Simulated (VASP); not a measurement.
Write the native input for VASP 6.6.1 that does the following.

| Quantity | Value |
| --- | --- |
| Task | single point |
| Functional | PBEsol |
| Potentials or basis | VASP PAW PBE potentials, release 64 (Y_sv, B, Br) |
| Cutoff | 520 eV |
| k mesh | 4 × 4 × 4 |
| Occupations | fermi-dirac, width 0.05 eV |
| Spin | no spin polarisation |
| Dipole correction | no |
| Further INCAR settings | ALGO = Normal; EDIFF = 1e-06; NBANDS = 38 |

The structure of YBBr6 lies in POSCAR:

```
YBBr6
1.0
    7.0545223288      4.5769692225      3.4815904488
   -5.8375225283      3.5076355067      1.7739600462
   -0.3047212597     -7.2662183513      1.3068173660
Y B Br
1 1 6
Direct
    0.4952703853      0.5102946207      0.5339490396
    0.0199055515     -0.0396828602     -0.0954650377
    1.2887217945      0.6930605714      0.5527222700
    0.1622099155      0.9783346084      0.2223681430
    0.2449657044      0.2107570574      0.9525927889
   -0.1538545538      0.5922527330      0.5623253832
    0.8248928449      0.0538193170      0.8740803877
    0.6327629113      0.4820930770     -0.0888227871
```

One way to write it, as run:

INCAR

```
  ALGO = Normal
  EDIFF = 1E-6
  ENCUT = 520
  GGA = PS
  ISIF = 2
  ISMEAR = -1
  LASPH = T
  LCHARG = T
  LELF = T
  LREAL = F
  LVHAR = T
  LWAVE = F
  NBANDS = 38
  NELM = 80
  PREC = Accurate
  SIGMA = 0.05
```

KPOINTS

```
k-points
0
Gamma
  4 4 4
```

Potentials or basis: VASP PAW PBE potentials, release 64 (Y_sv, B, Br).

Run with:

```bash
$ cat potpaw_PBE.64/Y_sv/POTCAR potpaw_PBE.64/B/POTCAR potpaw_PBE.64/Br/POTCAR > POTCAR
$ mpirun -np 1 vasp_std > vasp.out
```

Results of the run:

The pressure is 0.0 GPa. The largest force is 0.025 eV/Å. The band gap on the k mesh is 3.74 eV (least direct gap 3.79 eV).

Caveat: the PAW data sets were made with another functional, which shifts forces and pressure a little.

Run time: 6.8 min on 1 thread of Intel(R) Xeon(R) 6975P-C (Granite Rapids), on a shared host, peak memory 0.73 GiB.
